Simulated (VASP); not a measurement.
# SiGe3 (P-4m2) in VASP: a series of runs

The runs below take SiGe3 through single point, with r2SCAN.

Program: VASP 6.6.1. These are calculated values, not measurements. Logs are shortened: lines on timing, memory, paths and dates and some standing lists are left out, and cuts for length are marked.

**1. The cell of the first run**

The structure is tetragonal, space group P-4m2 (No. 115). Conventional cell: a = 3.970 Å, b = 3.970 Å, c = 5.594 Å, α = 90.00°, β = 90.00°, γ = 90.00°. Si (site symmetry -4m2) has 4 Ge at 2.41 Å within 3.2 Å. Ge (site symmetry 2mm) has 2 Si at 2.41 Å and 2 Ge at 2.45 Å within 3.2 Å. Ge (site symmetry -4m2) has 4 Ge at 2.45 Å within 3.2 Å.

**2. Single point, r2SCAN**

Contents of POSCAR:

```
SiGe3
1.0
    3.9699077043      0.0000000000      0.0000000000
    0.0000000000      3.9699077043      0.0000000000
    0.0000000000      0.0000000000      5.5939547066
Si Ge
1 3
Direct
    0.0000000000      0.0000000000      0.0000000000
    0.0000000000      0.5000000000      0.2442925744
    0.5000000000      0.5000000000      0.5000000000
    0.5000000000      0.0000000000      0.7557074256
```

Contents of INCAR.step1:

```
SYSTEM = SiGe3
  PREC = Accurate
  ENCUT = 520
  ISMEAR = 0
  SIGMA = 0.01
  LREAL = .False.
  LASPH = .True.
  NELM = 100
  NBANDS = 31
  GGA = PE
  ALGO = Normal
  EDIFF = 1E-4
  LWAVE = .True.
  LCHARG = .False.
```

Contents of INCAR.step2:

```
SYSTEM = SiGe3
  PREC = Accurate
  ENCUT = 520
  EDIFF = 1E-7
  ISMEAR = 0
  SIGMA = 0.01
  LREAL = .False.
  LASPH = .True.
  NELM = 100
  ALGO = Normal
  ISIF = 2
  LWAVE = .False.
  LCHARG = .False.
  METAGGA = R2SCAN
  LMIXTAU = .True.
  NBANDS = 31
  ISTART = 1
```

Contents of KPOINTS:

```
regular mesh
0
Gamma
  6 6 4
  0 0 0
```

Potentials or basis: VASP PAW PBE potentials, release 64 (Si, Ge_d).

Started as:

```
$ cat potpaw_PBE.64/Si/POTCAR potpaw_PBE.64/Ge_d/POTCAR > POTCAR
$ cp INCAR.step1 INCAR
$ mpirun -np 1 vasp_std > vasp.out
$ cp INCAR.step2 INCAR
$ mpirun -np 1 vasp_std > vasp.out
```

OUTCAR:

```text
SYSTEM = SiGe3
   PREC = Accurate
   ENCUT = 520
   EDIFF = 1E-7
   ISMEAR = 0
   LREAL = .False.
   LASPH = .True.
   NELM = 100
   ISIF = 2
   METAGGA = R2SCAN
   ISTART = 1

 ion  position               nearest neighbor table
   1  0.000  0.000  0.000-   2 2.41   4 2.41   2 2.41   4 2.41
   2  0.000  0.500  0.244-   1 2.41   1 2.41   3 2.45   3 2.45
   3  0.500  0.500  0.500-   2 2.45   4 2.45   4 2.45   2 2.45
   4  0.500  0.000  0.756-   1 2.41   1 2.41   3 2.45   3 2.45

  LATTYP: Found a simple tetragonal cell.
 ALAT       =     3.9699077043
 C/A-ratio  =     1.4090893601

  Lattice vectors:

 A1 = (   3.9699077043,   0.0000000000,   0.0000000000)
 A2 = (   0.0000000000,   3.9699077043,   0.0000000000)
 A3 = (   0.0000000000,   0.0000000000,   5.5939547066)

Analysis of symmetry for initial positions (statically):
=====================================================================
 Subroutine PRICEL returns:
 Original cell was already a primitive cell.

 Routine SETGRP: Setting up the symmetry group for a
 simple tetragonal supercell.

 Subroutine GETGRP returns: Found  8 space group operations
 (whereof  8 operations were pure point group operations)
 out of a pool of 16 trial point group operations.

The static configuration has the point symmetry D_2d.

Analysis of symmetry for dynamics (positions and initial velocities):
=====================================================================
 Subroutine PRICEL returns:
 Original cell was already a primitive cell.

 Routine SETGRP: Setting up the symmetry group for a
 simple tetragonal supercell.

 Subroutine GETGRP returns: Found  8 space group operations
 (whereof  8 operations were pure point group operations)
 out of a pool of 16 trial point group operations.

The dynamic configuration has the point symmetry D_2d.

 Subroutine INISYM returns: Found  8 space group operations
 (whereof  8 operations are pure point group operations),
 and found     1 'primitive' translations

----------------------------------------------------------------------------------------

                                     Primitive cell

  volume of cell :      88.1617

  direct lattice vectors                    reciprocal lattice vectors
     3.969907704  0.000000000  0.000000000     0.251895025  0.000000000  0.000000000
     0.000000000  3.969907704  0.000000000     0.000000000  0.251895025  0.000000000
     0.000000000  0.000000000  5.593954707     0.000000000  0.000000000  0.178764408

  length of vectors
     3.969907704  3.969907704  5.593954707     0.251895025  0.251895025  0.178764408

  position of ions in fractional coordinates (direct lattice)
     0.000000000  0.000000000  0.000000000
     0.000000000  0.500000000  0.244292574
     0.500000000  0.500000000  0.500000000
     0.500000000  0.000000000  0.755707426

  ion indices of the primitive-cell ions
   primitive index   ion index
                 1           1
                 2           2
                 3           3
                 4           4

----------------------------------------------------------------------------------------

 KPOINTS: regular mesh

Automatic generation of k-mesh.
 Grid dimensions read from file:
 generate k-points for:    6    6    4

 Generating k-lattice:

  Cartesian coordinates                     Fractional coordinates (reciprocal lattice)
     0.041982504  0.000000000  0.000000000     0.166666667  0.000000000  0.000000000
     0.000000000  0.041982504  0.000000000     0.000000000  0.166666667  0.000000000
     0.000000000  0.000000000  0.044691102     0.000000000  0.000000000  0.250000000

  Length of vectors
     0.041982504  0.041982504  0.044691102

  Shift w.r.t. Gamma in fractional coordinates (k-lattice)
     0.000000000  0.000000000  0.000000000

 Subroutine IBZKPT returns following result:
 ===========================================

 Found     30 irreducible k-points:

 Following reciprocal coordinates:
            Coordinates               Weight
  0.000000  0.000000  0.000000      1.000000
  0.166667  0.000000  0.000000      4.000000
  0.333333  0.000000  0.000000      4.000000
  0.500000  0.000000  0.000000      2.000000
  0.166667  0.166667  0.000000      4.000000
  0.333333  0.166667  0.000000      8.000000
[... 16 lines left out ...]
  0.333333  0.000000  0.500000      4.000000
  0.500000  0.000000  0.500000      2.000000
 [... further k-points ...]
   k-points           NKPTS =     30   k-points in BZ     NKDIM =     30   number of bands    NBANDS=     31
   number of dos      NEDOS =    301   number of ions     NIONS =      4
   total plane-waves  NPLWV =  37800
   dimension x,y,z NGX =    30 NGY =   30 NGZ =   42
   dimension x,y,z NGXF=    60 NGYF=   60 NGZF=   84
   ions per type =               1   3
   NGX,Y,Z   is equivalent  to a cutoff of  12.56, 12.56, 12.48 a.u.
   NGXF,Y,Z  is equivalent  to a cutoff of  25.13, 25.13, 24.96 a.u.
 SYSTEM =  SiGe3
   PREC   = accura    normal or accurate (medium, high low for compatibility)
   ISTART =      1    job   : 0-new  1-cont  2-samecut
   ICHARG =      0    charge: 1-file 2-atom 10-const
   ISPIN  =      1    spin polarized calculation?
   LNONCOLLINEAR =      F non collinear calculations
   LSORBIT =      F    spin-orbit coupling
   LASPH  =      T    aspherical Exc in radial PAW
   ENCUT  =  520.0 eV  38.22 Ry    6.18 a.u.   7.38  7.38 10.40*2*pi/ulx,y,z
   NELM   =    100;   NELMIN=  2; NELMDL=  0     # of ELM steps
   EDIFF  = 0.1E-06   stopping-criterion for ELM
   LREAL  =      F    real-space projection
   EDIFFG = 0.1E-05   stopping-criterion for IOM
   NSW    =      0    number of steps for IOM
   IBRION =     -1    ionic relax: 0-MD 1-quasi-New 2-CG
   NFREE  =      0    steps in history (QN), initial steepest desc. (CG)
   ISIF   =      2    stress and relaxation
   ISYM   =      2    0-nonsym 1-usesym 2-fastsym
   POTIM  = 0.5000    time-step for ionic-motion
   TEBEG  =    0.0;   TEEND  =   0.0 temperature during run
   PSTRESS=    0.0 pullay stress
   NELECT =      46.0000    total number of electrons
   NUPDOWN=      -1.0000    fix difference up-down
   EMIN   =  10.00;   EMAX   =-10.00  energy-range for DOS
   EFERMI =   0.00;   METHOD = LEGACY
   ISMEAR =     0;   SIGMA  =   0.01  broadening in eV -4-tet -1-fermi 0-gaus
   EFERMI_NEDOS =   21; number of points for ismear=-14 and -15
   IALGO  =     38    algorithm
   IMIX   =      4    mixing-type and parameters
     AMIX     =   0.40;   BMIX     =  1.00
     AMIX_MAG =   1.60;   BMIX_MAG =  1.00
  volume/ion in A,a.u.               =      22.04       148.74
  Fermi-wavevector in a.u.,A,eV,Ry     =   1.317956  2.490575 23.633422  1.737008
  Thomas-Fermi vector in A             =   2.447960
   LORBIT       =      0    0 simple, 1 ext, 2 COOP (PROOUT), +10 PAW based schemes
   METAGGA = R2SCAN    functional components
   LHFCALC =     F    Hartree Fock is set to
   AEXX    =    0.0000 exact exchange contribution
   IVDW    =     0    specifies the selected vdW correction
   LEPSILON=     F    determine dielectric tensor
   LRPA    =     F    only Hartree local field effects (RPA)
 non-spin polarized calculation
 Gauss-broadening in eV      SIGMA  =   0.01
  energy-cutoff  :      520.00
  volume of cell :       88.16
 maximum number of plane-waves:      2405
 NGX is ok and might be reduce to    30
   NGX = 15   NGY = 15   NGZ = 21

 number of electron      46.0000007 magnetization

 Free energy of the ion-electron system (eV)
  ---------------------------------------------------
  ext. energy  EPLUGINS =         0.00000000
  ---------------------------------------------------
  free energy    TOTEN  =       -50.32866021 eV

  energy without entropy =      -50.32866021  energy(sigma->0) =      -50.32866021

 E-fermi :   5.0514     XC(G=0): -10.5899

 val. band max:        4.9881869721   @ k =   0.0000   0.0000   0.0000
 cond. band min:       5.5409442896   @ k =   0.5000   0.0000   0.5000
 fundamental gap:      0.5527573175
 Fermi energy:         5.0514359447

 k-point     1 :       0.0000    0.0000    0.0000
  band No.  band energies     occupation
      1     -20.3742      2.00000
      2     -20.3742      2.00000
      3     -20.3251      2.00000
      4     -20.3070      2.00000
      5     -20.2727      2.00000
      6     -20.1863      2.00000
[... 23 lines left out ...]
     30      12.4248      0.00000
     31      14.1667      0.00000

 k-point     2 :       0.1667    0.0000    0.0000
  band No.  band energies     occupation
      1     -20.3787      2.00000
      2     -20.3755      2.00000
      3     -20.3245      2.00000
      4     -20.2931      2.00000
      5     -20.2724      2.00000
      6     -20.1870      2.00000
[... 23 lines left out ...]
     30      12.9511      0.00000
     31      13.4350      0.00000

 k-point     3 :       0.3333    0.0000    0.0000
  band No.  band energies     occupation
      1     -20.3781      2.00000
      2     -20.3745      2.00000
      3     -20.3319      2.00000
      4     -20.2768      2.00000
      5     -20.2720      2.00000
      6     -20.1884      2.00000
[... 23 lines left out ...]
     30      11.6210      0.00000
     31      12.0689      0.00000

 k-point     4 :       0.5000    0.0000    0.0000
  band No.  band energies     occupation
      1     -20.3794      2.00000
      2     -20.3616      2.00000
      3     -20.3450      2.00000
      4     -20.2740      2.00000
      5     -20.2719      2.00000
      6     -20.1890      2.00000
[... 23 lines left out ...]
     30      10.7741      0.00000
     31      11.1370      0.00000

 k-point     5 :       0.1667    0.1667    0.0000
  band No.  band energies     occupation
      1     -20.3831      2.00000
      2     -20.3763      2.00000
      3     -20.3227      2.00000
      4     -20.2799      2.00000
      5     -20.2723      2.00000
      6     -20.1877      2.00000
[... 23 lines left out ...]
     30      11.9759      0.00000
     31      11.9933      0.00000
[... 542 lines left out ...]
     30      11.3572      0.00000
     31      11.3572      0.00000

 k-point    22 :       0.1667    0.0000    0.5000
  band No.  band energies     occupation
      1     -20.3787      2.00000
      2     -20.3754      2.00000
      3     -20.3251      2.00000
      4     -20.2933      2.00000
      5     -20.2724      2.00000
      6     -20.1853      2.00000
[... 23 lines left out ...]
     30      10.4055      0.00000
     31      10.6246      0.00000

 k-point    23 :       0.3333    0.0000    0.5000
  band No.  band energies     occupation
      1     -20.3772      2.00000
      2     -20.3742      2.00000
      3     -20.3323      2.00000
      4     -20.2772      2.00000
      5     -20.2737      2.00000
      6     -20.1877      2.00000
[... 23 lines left out ...]
     30      12.1135      0.00000
     31      12.6546      0.00000

 k-point    24 :       0.5000    0.0000    0.5000
  band No.  band energies     occupation
      1     -20.3781      2.00000
      2     -20.3609      2.00000
      3     -20.3456      2.00000
      4     -20.2744      2.00000
      5     -20.2742      2.00000
      6     -20.1891      2.00000
[... 23 lines left out ...]
     30      12.6859      0.00000
     31      12.9056      0.00000

 [... further k-points ...]

------------------------ aborting loop because EDIFF is reached ----------------------------------------

  FORCE on cell =-STRESS in cart. coord.  units (eV):
  Direction    XX          YY          ZZ          XY          YZ          ZX
  --------------------------------------------------------------------------------------
  -------------------------------------------------------------------------------------
  Total        0.0149036      0.0149036     -0.0081226      0.0000000      0.0000000      0.0000000
  in kB        0.2708459      0.2708459     -0.1476133      0.0000000      0.0000000      0.0000000
  external PRESSURE =       0.1313595 kB  Pullay stress =       0.0000000 kB

 VOLUME and BASIS-vectors are now :
 -----------------------------------------------------------------------------
  energy-cutoff  :      520.00
  volume of cell :       88.16
      direct lattice vectors                 reciprocal lattice vectors
     3.969907704  0.000000000  0.000000000     0.251895025  0.000000000  0.000000000
     0.000000000  3.969907704  0.000000000     0.000000000  0.251895025  0.000000000
     0.000000000  0.000000000  5.593954707     0.000000000  0.000000000  0.178764408

 POSITION                                       TOTAL-FORCE (eV/Angst)
 -----------------------------------------------------------------------------------
      0.00000      0.00000      0.00000         0.000000     -0.000000      0.000000
      0.00000      1.98495      1.36656         0.000000     -0.000000     -0.012485
      1.98495      1.98495      2.79698         0.000000      0.000000      0.000000
      1.98495      0.00000      4.22739         0.000000     -0.000000      0.012485
 -----------------------------------------------------------------------------------
    total drift:                                0.000000      0.000000     -0.000000

  FREE ENERGIE OF THE ION-ELECTRON SYSTEM (eV)
  ---------------------------------------------------
  free  energy   TOTEN  =       -50.3286602126 eV

  energy  without entropy=      -50.3286602126  energy(sigma->0) =      -50.32866021
```

It took 3.8 min on 1 thread of Intel Xeon Platinum 8488C (Sapphire Rapids), shared host; peak memory 0.23 GiB.

What came out:

| Quantity | Value |
| --- | --- |
| Free energy | -50.3287 eV |
| Pressure | 0.0 GPa |
| Largest force | 0.012 eV/Å |
| Band gap on the k mesh | 0.55 eV, indirect (least direct gap 0.90 eV) |

Forces in eV/Å, atoms in the order of the input:
```
Si   0.000  0.000  0.000
Ge   0.000  0.000 -0.012
Ge   0.000  0.000  0.000
Ge   0.000  0.000  0.012
```

Levels at points of the mesh, in eV from the valence-band top:
```csv
k point,band 20,band 21,band 22,band 23,band 24,band 25,band 26,band 27
"(0.00, 0.00, 0.00)",-3.20,-0.03,0.00,0.00,0.90,0.94,1.32,2.72
"(0.50, 0.00, 0.00)",-4.00,-3.91,-1.72,-1.41,2.21,2.53,4.96,5.12
"(0.50, 0.50, 0.00)",-3.24,-3.16,-3.16,-3.08,0.72,0.92,0.92,1.42
"(0.00, 0.00, 0.50)",-2.26,-2.26,-1.97,-1.97,1.02,1.42,3.17,3.33
"(0.50, 0.00, 0.50)",-1.63,-1.44,-1.39,-1.27,0.55,1.04,3.67,3.80
"(0.50, 0.50, 0.50)",-4.09,-4.03,-4.01,-4.01,4.67,4.67,4.84,4.92
```

Caveat: the PAW data sets were made with another functional, which shifts forces and pressure a little. r2SCAN opens gaps a little over a GGA but as a rule still falls short of measured ones.

**3. Single point, r2SCAN (volume changed by +3%)**

Contents of POSCAR:

```
SiGe3
1.0
    4.0092162776      0.0000000000      0.0000000000
    0.0000000000      4.0092162776      0.0000000000
    0.0000000000      0.0000000000      5.6493439990
Si Ge
1 3
Direct
    0.0000000000      0.0000000000      0.0000000000
    0.0000000000      0.5000000000      0.2442925744
    0.5000000000      0.5000000000      0.5000000000
    0.5000000000      0.0000000000      0.7557074256
```

Contents of INCAR.step1:

```
SYSTEM = SiGe3
PREC = Accurate
ENCUT = 520
ISMEAR = 0
SIGMA = 0.01
LREAL = .False.
LASPH = .True.
NELM = 60
NBANDS = 31
GGA = PE
ALGO = Normal
EDIFF = 1E-4
LWAVE = .True.
LCHARG = .False.
```

Contents of INCAR.step2:

```
SYSTEM = SiGe3
PREC = Accurate
ENCUT = 520
EDIFF = 1E-7
ISMEAR = 0
SIGMA = 0.01
LREAL = .False.
LASPH = .True.
NELM = 60
ALGO = Normal
ISIF = 2
LWAVE = .False.
LCHARG = .False.
METAGGA = R2SCAN
LMIXTAU = .True.
NBANDS = 31
ISTART = 1
```

Contents of KPOINTS:

```
Automatic mesh
0
Gamma
  6 6 4
  0 0 0
```

Potentials or basis: VASP PAW PBE potentials, release 64 (Si, Ge_d).

Started as:

```
$ cat potpaw_PBE.64/Si/POTCAR potpaw_PBE.64/Ge_d/POTCAR > POTCAR
$ cp INCAR.step1 INCAR
$ mpirun -np 1 vasp_std > vasp.out
$ cp INCAR.step2 INCAR
$ mpirun -np 1 vasp_std > vasp.out
```

Run time: 3.5 min. Hardware: 1 thread of Intel Xeon Platinum 8488C (Sapphire Rapids), shared host; peak memory 0.23 GiB.

Results (log left out):

```yaml
Free_energy: -50.3113 eV
Pressure: -2.2 GPa
Largest_force: 0.008 eV/Å
Band_gap_on_the_k_mesh: 0.46 eV, indirect (least direct gap 0.83 eV)
```

Forces in eV/Å, atoms in the order of the input:
```
Si   0.000  0.000  0.000
Ge   0.000  0.000 -0.008
Ge   0.000  0.000  0.000
Ge   0.000  0.000  0.008
```

Levels at points of the mesh, in eV from the valence-band top:
```csv
k point,band 20,band 21,band 22,band 23,band 24,band 25,band 26,band 27
"(0.00, 0.00, 0.00)",-3.10,-0.02,0.00,0.00,0.83,0.94,1.17,2.70
"(0.50, 0.00, 0.00)",-3.87,-3.78,-1.67,-1.36,2.17,2.46,4.89,5.05
"(0.50, 0.50, 0.00)",-3.14,-3.06,-3.06,-2.98,0.76,0.96,0.96,1.45
"(0.00, 0.00, 0.50)",-2.19,-2.19,-1.90,-1.90,1.04,1.44,3.11,3.24
"(0.50, 0.00, 0.50)",-1.59,-1.40,-1.35,-1.23,0.46,0.93,3.67,3.80
"(0.50, 0.50, 0.50)",-3.94,-3.90,-3.88,-3.88,4.58,4.58,4.78,4.82
```

Caveat: the PAW data sets were made with another functional, which shifts forces and pressure a little. A k mesh can miss the band edges.
